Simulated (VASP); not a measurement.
Crystal: Lu.

```
CELL_PARAMETERS angstrom
0.00000 3.37000 3.37000
3.37000 0.00000 3.37000
3.37000 3.37000 0.00000
ATOMIC_POSITIONS crystal
Lu 0.00000 0.00000 0.00000
Lu 0.25000 0.25000 0.25000
```

This isn't the form of Lu at room conditions, which is hcp.

* Program: VASP 6.6.1
* Task: relaxation of cell and atoms
* Functional: r2SCAN
* Potentials or basis: VASP PAW PBE potentials, release 64 (Lu)
* Cutoff: 600 eV
* k mesh: 6 × 6 × 6
* Occupations: fermi-dirac, width 0.1 eV
* Spin: no spin polarisation

At the start: pressure 2.3 GPa; volume 38.27 Å³/atom.

Task: How do energy, volume and symmetry change on relaxing?

Result: Over 6 steps the energy falls by 100.4 meV/atom and the volume is 50.19 Å³/atom (+31.1 %); space group Fd-3m (No. 227, to 0.1 Å) before and after.

Step by step:
| step | energy change (eV) | largest force (eV/Å) | pressure (GPa) | volume (Å³) |
| --- | --- | --- | --- | --- |
| 1 | 0.0000 | 0.0000 | 2.26 | 76.55 |
| 2 | -0.0876 | 0.0000 | 2.10 | 82.68 |
| 3 | -0.1841 | 0.0000 | 0.25 | 93.74 |
| 4 | -0.1917 | 0.0000 | 0.55 | 95.54 |
| 5 | -0.2003 | 0.0000 | 0.13 | 99.21 |
| 6 | -0.2009 | 0.0000 | -0.02 | 100.37 |

Final structure:
```yaml
crystal:
  lattice:
    - [0.00000, 3.68861, 3.68861]
    - [3.68861, 0.00000, 3.68861]
    - [3.68861, 3.68861, 0.00000]
  atoms:
    - { symbol: Lu, position: [0.00000, 0.00000, 0.00000] }
    - { symbol: Lu, position: [0.25000, 0.25000, 0.25000] }
```

Caveat: the volume moved by over 15 % at a fixed basis, so the end points are rough; the PAW data sets were made with another functional, which shifts forces and pressure a little.

The r2SCAN cell relaxation behind this (2 atoms in its input) took 24 min of wall time on one MPI rank of Intel Xeon 6975P-C (Granite Rapids). Launch command: `mpirun -np 1 vasp_std > vasp.out`. The host was shared with other jobs.
